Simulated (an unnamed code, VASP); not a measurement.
**TePb in VASP and in the unnamed code**

```
Pb Te
1.0
     0.00000    3.26784    3.26784
     3.26784    0.00000    3.26784
     3.26784    3.26784    0.00000
Pb Te
1 1
Direct
  0.00000 0.00000 0.00000
  0.50000 0.50000 0.50000
```

Alike in both runs: task single point; functional PBEsol; k mesh 6 × 6 × 6; no spin polarisation.

|  | VASP | unnamed code |
| --- | --- | --- |
| version | VASP 6.6.1 | unnamed code |
| potentials or method | VASP PAW PBE potentials, release 64 (Pb_d, Te) | plane waves |
| plane-wave cutoff (eV) | 500 | 420 |
| occupations | gaussian, width 0.01 eV | fixed |
| valence electrons in the cell | 20 | 30 |

The unnamed code gave:

| Item | Value |
| --- | --- |
| gap on the k mesh at the Fermi level (eV) | 0.73 |
| pressure (GPa) | -1.7 |

Task: Estimate VASP's values.

Result: gap on the k mesh at the Fermi level (eV): 0.74; pressure (GPa): -1.8.

VASP's potentials were made for PBE, not for PBEsol. VASP's potentials hold 20 valence electrons a cell and the unnamed code's 30, so a difference there can come from the potentials and not from the codes.

Neither program's run includes spin-orbit coupling.

How long it took:

- unnamed code: 0.99 s of wall time on 4 threads of an Arm Neoverse N1, started by `dft run input.yaml --threads 4 --pin off --max-ram 3686MiB --backend cpu --events-out ev --progress --plain --runs-dir out`.

Each time is that of a single run on a host shared with other jobs, which can slow it. A run may also have computed things that aren't shown. The unnamed code was a development build.
